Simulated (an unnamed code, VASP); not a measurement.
**NaCl: VASP beside the unnamed code**

The input POSCAR:

```
NaCl
1.0
    0.0000000000      2.8167123034      2.7966897258
    2.8167123034      0.0000000000      2.7966897258
    2.8167123034      2.8167123034      0.0000000000
Na Cl
1 1
Direct
    0.0000000000      0.0000000000      0.0000000000
    0.5000000000      0.5000000000      0.5000000000
```

INCAR.step1

```
PREC     = Accurate       # precision mode
ENCUT    = 520            # plane-wave cutoff, eV
EDIFF    = 1E-5           # SCF threshold, eV
ISMEAR   = 0              # smearing method
SIGMA    = 0.01           # smearing width, eV
LREAL    = F              # projectors in reciprocal space
LASPH    = T              # aspherical terms in the spheres
NELM     = 80             # most SCF steps
ALGO     = Normal         # electronic algorithm
ISIF     = 2              # what is computed and relaxed
LWAVE    = T              # write WAVECAR
LCHARG   = F              # write CHGCAR
NBANDS   = 14             # bands
GGA      = PE             # functional
```

File INCAR.step2:

```
PREC     = Accurate       # precision mode
ENCUT    = 520            # plane-wave cutoff, eV
EDIFF    = 1E-7           # SCF threshold, eV
ISMEAR   = 0              # smearing method
SIGMA    = 0.01           # smearing width, eV
LREAL    = F              # projectors in reciprocal space
LASPH    = T              # aspherical terms in the spheres
NELM     = 80             # most SCF steps
ALGO     = Normal         # electronic algorithm
ISIF     = 2              # what is computed and relaxed
LWAVE    = F              # write WAVECAR
LCHARG   = F              # write CHGCAR
GGA      = PE             # functional
LHFCALC  = T              # exact exchange
HFSCREEN = 0.2079         # screening, 1/A
PRECFOCK = Normal       
NBANDS   = 14             # bands
ISTART   = 1
```

The input KPOINTS:

```
Automatic mesh
0
Gamma
  6 6 6
```

Input for the unnamed code:

```yaml
crystal:
  lattice:
    - [0.0, 2.8167123034, 2.7966897258]
    - [2.8167123034, 0.0, 2.7966897258]
    - [2.8167123034, 2.8167123034, 0.0]
  atoms:
    - { symbol: Na, position: [0.0, 0.0, 0.0] }
    - { symbol: Cl, position: [0.5, 0.5, 0.5] }
kpoints:
  mp_grid: { grid: [6, 6, 6] }
  band_path:
    path:
      - [0.0, 0.0, 0.0]
      - [0.5, 0.0, 0.5]
      - [0.625, 0.25, 0.625]
      - [0.375, 0.375, 0.75]
      - [0.5, 0.5, 0.5]
      - [0.5, 0.25, 0.75]
    npoints: 1
hamiltonian:
  xc: hse06
scf:
  occupations: { method: fixed }
  n_extra_bands: 4
output:
  forces: true
  stress: true
  eigenvalues: true
  write_density: true
  write_potential: true
  elf: true
  volumetric_format: npy
```

Change from the starting cell: epitaxial_xy strain +0.5%.

Alike in both runs: task single point; functional HSE06; k mesh 6 × 6 × 6; no spin polarisation.

```csv
,VASP,unnamed code
version,VASP 6.6.1,unnamed code
potentials or method,"VASP PAW PBE potentials, release 64 (Na_pv, Cl)","plane waves, PAW"
plane-wave cutoff (eV),520,420
occupations,"gaussian, width 0.01 eV",fixed
valence electrons in the cell,14,16
```

```tsv
	VASP	unnamed code	unnamed code less VASP
gap on the k mesh at the Fermi level (eV)	6.52	6.52	+0.008
pressure (GPa)	0.5	0.5	-0.02
traceless stress, the component that is largest in VASP (GPa)	0.21	0.21	-0.003
```

VASP's potentials hold 14 valence electrons a cell and the unnamed code's 16, so a difference there can come from the potentials and not from the codes. The unnamed code's warnings: stress exchange threshold loose, stress scf threshold loose.

Run times:

- unnamed code: 49 s of wall time on 2 threads (processor not recorded), started by `dft run input.yaml --threads 2 --pin off --max-ram 2211MiB --backend cpu --events-out ev --progress --plain --runs-dir out`.

Each time is that of a single run on a host shared with other jobs, which can slow it. A time includes anything else that the run computed. The unnamed code was a development build.
